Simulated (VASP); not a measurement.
CmTe2, 3 atoms in the cell. Symmetry: Fm-3m, No. 225, cubic system. Conventional cell: a = 7.747 Å, b = 7.747 Å, c = 7.747 Å, α = 90.00°, β = 90.00°, γ = 90.00°. Within 4.4 Å of Cm (site symmetry m-3m) lie 8 Te at 3.35 Å. Within 4.4 Å of Te (site symmetry -43m) lie 4 Cm at 3.35 Å and 6 Te at 3.87 Å. 

| Item | Value |
| --- | --- |
| Program | VASP 6.6.1 |
| Task | single point |
| Functional | PBEsol |
| Potentials or basis | VASP PAW PBE potentials, release 64 (Cm, Te) |
| Cutoff | 520 eV |
| k mesh | 8 × 8 × 8 |
| Occupations | gaussian, width 0.05 eV |
| Spin | collinear spin |
| Starting moments | [6.0, 0.0, 0.0] μB |
| Dipole correction | no |
| Further INCAR settings | ALGO = Normal; EDIFF = 1e-07; NBANDS = 26 |

Potentials or basis: VASP PAW PBE potentials, release 64 (Cm, Te).

Launch:

```console
$ cat potpaw_PBE.64/Cm/POTCAR potpaw_PBE.64/Te/POTCAR > POTCAR
$ mpirun -np 1 vasp_std > vasp.out
```

Hardware: 1 thread of AMD EPYC 7R13 Processor (Zen 3), with other jobs on the host.

**Question.** How long does it take, and how much memory?

**Answer.** Wall time 8.8 min on 1 thread of AMD EPYC 7R13 Processor (Zen 3) (shared host), peak memory 0.4 GiB. Counts: scf iterations 43, k points 29.
